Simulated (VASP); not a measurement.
A run of VASP 6.6.1 is set up as follows.

INCAR

```
SYSTEM = Si
PREC = Accurate
ENCUT = 600
EDIFF = 1E-6
ISMEAR = 1
SIGMA = 0.05
LREAL = .False.
LASPH = .True.
NELM = 100
ALGO = Normal
ISIF = 3
LWAVE = .False.
LCHARG = .False.
GGA = PE
IBRION = 2
NSW = 80
EDIFFG = -0.02
PSTRESS = 100.0
```

The input KPOINTS:

```
regular mesh
0
Gamma
  15 15 15
  0 0 0
```

The input POSCAR:

```
Si
1.0
    0.0000000000      2.7150000000      2.7150000000
    2.7150000000      0.0000000000      2.7150000000
    2.7150000000      2.7150000000      0.0000000000
Si
2
Direct
    0.0000000000      0.0000000000      0.0000000000
    0.2500000000      0.2500000000      0.2500000000
```

Potentials or basis: VASP PAW PBE potentials, release 64 (Si).

Run with:

```sh
$ cat potpaw_PBE.64/Si/POTCAR > POTCAR
$ mpirun -np 1 vasp_std > vasp.out
```

**Question.** Estimate the relaxed cell.

**Answer.** a = 3.751 Å, b = 3.751 Å, c = 3.751 Å, α = 60.00°, β = 60.00°, γ = 60.00°.

**Question.** Predict the band gap on the k mesh.

**Answer.** 0.45 eV (least direct gap 2.59 eV).

**Question.** Predict the space group after relaxing (to 0.1 Å).

**Answer.** Fd-3m (No. 227).

Final structure:
```xyz
2
Lattice="0.0000 2.6523 2.6523 2.6523 0.0000 2.6523 2.6523 2.6523 0.0000" Properties=species:S:1:pos:R:3 pbc="T T T"
Si    0.0000    0.0000    0.0000
Si    1.3262    1.3262    1.3262
```

Caveat: the cell is relaxed towards a set pressure, so the run minimises the enthalpy, not the energy; an odd mesh through Γ misses points on the zone boundary, where band edges can lie.

Timing: the PBE cell relaxation behind this (2 atoms in its input) needed 69 s of wall time on one MPI rank of AMD EPYC 7R13 (Zen 3). The host was shared with other jobs, which can slow a run.
